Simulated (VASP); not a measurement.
# Ca (Fm-3m) in VASP: a series of runs, part 2 of 2

VASP 6.6.1. The steps go on from the part before.

### Step 4. Single point, PBE

This run uses another cell than the first one, of 42.15 Å³/atom, 1.063 times its volume.

Contents of INCAR:

```
PREC = Accurate ; ENCUT = 520
EDIFF = 1E-7 ; ISMEAR = -1
SIGMA = 0.03 ; LREAL = False
LASPH = True ; NELM = 60
ALGO = Normal ; ISIF = 2
LWAVE = False ; LCHARG = True
GGA = PE ; LELF = True
LVHAR = True ; NBANDS = 11
```

Contents of KPOINTS:

```
regular mesh
0
Gamma
  11 11 11
```

Contents of POSCAR:

```
Ca
1.0
    0.0000000000      2.7621357814      2.7621357814
    2.7621357814      0.0000000000      2.7621357814
    2.7621357814      2.7621357814      0.0000000000
Ca
1
Direct
    0.0000000000      0.0000000000      0.0000000000
```

Potentials or basis: VASP PAW PBE potentials, release 64 (Ca_sv).

Run with:

```
> cat potpaw_PBE.64/Ca_sv/POTCAR > POTCAR
> mpirun -np 1 vasp_std > vasp.out
```

OUTCAR:

```text
PREC = Accurate
   ENCUT = 520
   EDIFF = 1E-7
   ISMEAR = -1
   LREAL = False
   LASPH = True
   NELM = 60
   ISIF = 2
   GGA = PE

 ion  position               nearest neighbor table
   1  0.000  0.000  0.000-

  LATTYP: Found a face centered cubic cell.
 ALAT       =     5.5242715628

  Lattice vectors:

 A1 = (   0.0000000000,   2.7621357814,   2.7621357814)
 A2 = (   2.7621357814,   0.0000000000,   2.7621357814)
 A3 = (   2.7621357814,   2.7621357814,   0.0000000000)

Analysis of symmetry for initial positions (statically):
=====================================================================
 Subroutine PRICEL returns:
 Original cell was already a primitive cell.

 Routine SETGRP: Setting up the symmetry group for a
 face centered cubic supercell.

 Subroutine GETGRP returns: Found 48 space group operations
 (whereof 48 operations were pure point group operations)
 out of a pool of 48 trial point group operations.

The static configuration has the point symmetry O_h .

Analysis of symmetry for dynamics (positions and initial velocities):
[... 163 lines left out ...]

 k-point     1 :       0.0000    0.0000    0.0000
  band No.  band energies     occupation
      1     -40.0494      2.00000
      2     -20.9663      2.00000
      3     -20.9663      2.00000
      4     -20.9663      2.00000
      5      -2.0630      2.00000
      6       4.3040      0.00000
      7       4.3040      0.00000
      8       4.3040      0.00000
      9       5.3752      0.00000
     10       5.3752      0.00000
     11      11.0888      0.00000
[... 309 lines left out ...]
 k-point    24 :      -0.1818    0.1818    0.0000
  band No.  band energies     occupation
      1     -40.0403      2.00000
      2     -21.0426      2.00000
      3     -20.9985      2.00000
      4     -20.9761      2.00000
      5      -0.6451      2.00000
      6       3.2933      0.00000
      7       4.0497      0.00000
      8       4.8036      0.00000
      9       4.8722      0.00000
     10       5.8607      0.00000
     11       9.4379      0.00000

 [... further k-points ...]

------------------------ aborting loop because EDIFF is reached ----------------------------------------

  FORCE on cell =-STRESS in cart. coord.  units (eV):
  Direction    XX          YY          ZZ          XY          YZ          ZX
  --------------------------------------------------------------------------------------
  -------------------------------------------------------------------------------------
  Total        0.0038341      0.0038341      0.0038341      0.0000000     -0.0000000      0.0000000
  in kB        0.1457493      0.1457493      0.1457493      0.0000000     -0.0000000      0.0000000
  external PRESSURE =       0.1457493 kB  Pullay stress =       0.0000000 kB

 VOLUME and BASIS-vectors are now :
 -----------------------------------------------------------------------------
  energy-cutoff  :      520.00
  volume of cell :       42.15
      direct lattice vectors                 reciprocal lattice vectors
     0.000000000  2.762135781  2.762135781    -0.181019341  0.181019341  0.181019341
     2.762135781  0.000000000  2.762135781     0.181019341 -0.181019341  0.181019341
     2.762135781  2.762135781  0.000000000     0.181019341  0.181019341 -0.181019341

 POSITION                                       TOTAL-FORCE (eV/Angst)
 -----------------------------------------------------------------------------------
      0.00000      0.00000      0.00000         0.000000      0.000000      0.000000
 -----------------------------------------------------------------------------------
    total drift:                               -0.000000     -0.000000      0.000000

  FREE ENERGIE OF THE ION-ELECTRON SYSTEM (eV)
  ---------------------------------------------------
  free  energy   TOTEN  =        -1.9319242196 eV

  energy  without entropy=       -1.9275694495  energy(sigma->0) =       -1.92974683
```

stdout:

```text
POSCAR found type information on POSCAR Ca
 POSCAR found :  1 types and       1 ions
 scaLAPACK will be used
 LDA part: xc-table for (Slater+PW92), standard interpolation
 POSCAR, INCAR and KPOINTS ok, starting setup
 FFT: planning ... GRIDC
 FFT: planning ... GRID_SOFT
 FFT: planning ... GRID
 WAVECAR not read
 entering main loop
```

Run time: 24 s. Hardware: 1 thread of Intel Xeon Platinum 8259CL at 2.50GHz (Skylake/Cascade Lake), shared host; peak memory 0.18 GiB.

Results:

```yaml
Free_energy: -1.9319 eV
Pressure: 0.0 GPa
Band_gap_on_the_k_mesh: zero (band 5 reaches 2.11 eV, above the bottom of band 6 at 1.84 eV)
```

Levels at points of the mesh, in eV from the Fermi level:
| k point | band 1 | band 2 | band 3 | band 4 | band 5 | band 6 | band 7 | band 8 | band 9 | band 10 |
| --- | --- | --- | --- | --- | --- | --- | --- | --- | --- | --- |
| (0.00, 0.00, 0.00) | -42.01 | -22.93 | -22.93 | -22.93 | -4.03 | 2.34 | 2.34 | 2.34 | 3.41 | 3.41 |

### Step 5. Single point, PBE (volume scaled by 1.03)

Contents of INCAR:

```
SYSTEM = Ca
  PREC = Accurate
  ENCUT = 520
  EDIFF = 1E-6
  ISMEAR = -1
  SIGMA = 0.03
  LREAL = .False.
  LASPH = .True.
  NELM = 60
  ALGO = Normal
  ISIF = 2
  LWAVE = .False.
  LCHARG = .False.
  GGA = PE
  NBANDS = 11
```

Contents of KPOINTS:

```
Automatic mesh
0
Gamma
  11 11 11
  0 0 0
```

Contents of POSCAR:

```
Ca
1.0
    0.0000000000      2.7894854390      2.7894854390
    2.7894854390      0.0000000000      2.7894854390
    2.7894854390      2.7894854390      0.0000000000
Ca
1
Direct
    0.0000000000      0.0000000000      0.0000000000
```

Run with:

```
> cat potpaw_PBE.64/Ca_sv/POTCAR > POTCAR
> mpirun -np 1 vasp_std > vasp.out
```

Run time: 18 s. Hardware: 1 thread of Intel Xeon Platinum 8259CL at 2.50GHz (Skylake/Cascade Lake), shared host; peak memory 0.18 GiB.

Results (log left out):

```
Free energy            : -1.9303 eV
Pressure               : -0.5 GPa
Band gap on the k mesh : zero (band 5 reaches 2.01 eV, above the bottom of band 6 at 1.71 eV)
```

Levels at points of the mesh, in eV from the Fermi level:
| k point | band 3 | band 4 | band 5 | band 6 | band 7 | band 8 |
| --- | --- | --- | --- | --- | --- | --- |
| (0.00, 0.00, 0.00) | -23.00 | -23.00 | -3.98 | 2.30 | 2.30 | 2.30 |

Caveat: the cell differs from its parent crystal (volume scaled by 1.03).

### Step 6. Single point, PBE

This run uses another cell than the first one, of 43.41 Å³/atom, 1.095 times its volume.

Contents of INCAR:

```
ALGO = Normal
EDIFF = 1E-7
ENCUT = 520
GGA = PE
ISIF = 2
ISMEAR = -1
LASPH = T
LCHARG = F
LREAL = F
LWAVE = F
NBANDS = 11
NELM = 80
PREC = Accurate
SIGMA = 0.03
```

Contents of KPOINTS:

```
k-points
0
Gamma
  11 11 11
```

POSCAR is that of step 5.

Potentials or basis: VASP PAW PBE potentials, release 64 (Ca_sv).

Run with:

```
> cat potpaw_PBE.64/Ca_sv/POTCAR > POTCAR
> mpirun -np 1 vasp_std > vasp.out
```

Wall time 21 s (1 thread of Intel Xeon Platinum 8259CL at 2.50GHz (Skylake/Cascade Lake), shared host); peak memory 0.18 GiB.

The run converged. Its results:

| Quantity | Value |
| --- | --- |
| Free energy | -1.9303 eV |
| Pressure | -0.5 GPa |
| Band gap on the k mesh | zero (band 5 reaches 2.01 eV, above the bottom of band 6 at 1.71 eV) |

Levels at points of the mesh, in eV from the Fermi level:
```tsv
k point	band 2	band 3	band 4	band 5	band 6	band 7	band 8	band 9
(0.00, 0.00, 0.00)	-23.00	-23.00	-23.00	-3.98	2.30	2.30	2.30	3.33
```

### Step 7. The runs side by side

| cell | gap on the mesh (eV) | pressure (GPa) |
| --- | --- | --- |
| a = 3.827 Å, angles 60.0°, 1 atom | none | 1.2 |
| a = 3.867 Å, angles 60.0°, 1 atom | none | 0.6 |
| a = 3.906 Å, angles 60.0°, 1 atom | none | 0.0 |
| a = 3.945 Å, angles 60.0°, 1 atom | none | -0.5 |

Alike in all rows: task single point; level PBE; potentials or basis VASP PAW PBE potentials, release 64 (Ca_sv); no spin polarisation; k mesh 11 × 11 × 11; cutoff (eV) 520; smearing fermi-dirac 0.03 eV.

Total energies depend on the potentials used, so only differences within one code and one set of settings carry meaning.
